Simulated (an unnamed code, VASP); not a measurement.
# CuPd2F in VASP and in the unnamed code

```xyz
4
Lattice="-2.4004 2.4004 2.2842 2.4004 -2.4004 2.2842 2.4004 2.4004 -2.2842" Properties=species:S:1:pos:R:3 pbc="T T T"
Cu    0.0000    0.0000    0.0000
Pd    0.0000    2.4004    0.0000
Pd    2.4004    0.0000    0.0000
F     0.0000    0.0000    2.2842
```

Alike in both runs: task relaxation of cell and atoms; functional PBE; k mesh 6 × 6 × 6; occupations gaussian, width 0.1 eV; collinear spin.

|  | VASP | unnamed code |
| --- | --- | --- |
| version | VASP 6.6.1 | unnamed code |
| potentials or method | VASP PAW PBE potentials, release 64 (Cu, Pd, F) | scalar-relativistic, plane waves, PAW |
| plane-wave cutoff (eV) | 600 | 420 |
| valence electrons in the cell | 38 | 62 |

The unnamed code gave:

```
gap on the k mesh at the Fermi level, each at its own relaxed structure (eV)  : none
net moment per atom (μB)                                                      : 0.00
relaxed volume (Å³/atom)                                                      : 15.57
relaxed length of the cell vector where the two differ most in proportion (Å) : 4.332
```

Question: Estimate VASP's values.

Answer: gap on the k mesh at the Fermi level, each at its own relaxed structure (eV): none; net moment per atom (μB): 0.00; relaxed volume (Å³/atom): 15.52; relaxed length of the cell vector where the two differ most in proportion (Å): 4.328.

A gap of «none» marks a metal or a gap that the smearing closes. VASP's potentials hold 38 valence electrons a cell and the unnamed code's 62, so a difference there can come from the potentials and not from the codes. The unnamed code's warnings: seeded moment not kept.

Noted on VASP's run: the volume moved by over 15 %.

Run times:

|  | VASP | unnamed code |
| --- | --- | --- |
| wall time | not given | 85 s |
| run on | 1 core | 1 thread |
| processor | AMD EPYC 9R45 (Zen 5) | Intel Xeon Platinum 8259CL (Skylake/Cascade Lake) |
| launch command | `mpirun -np 1 vasp_std > vasp.out` | `dft run input.yaml --threads 1 --pin off --max-ram 2560MiB --backend cpu --events-out ev --progress --plain --runs-dir out` |

Each run was timed once on a shared host, so it is rough. The unnamed code's time covers its whole relaxation, of 10 steps. The unnamed code was a development build.
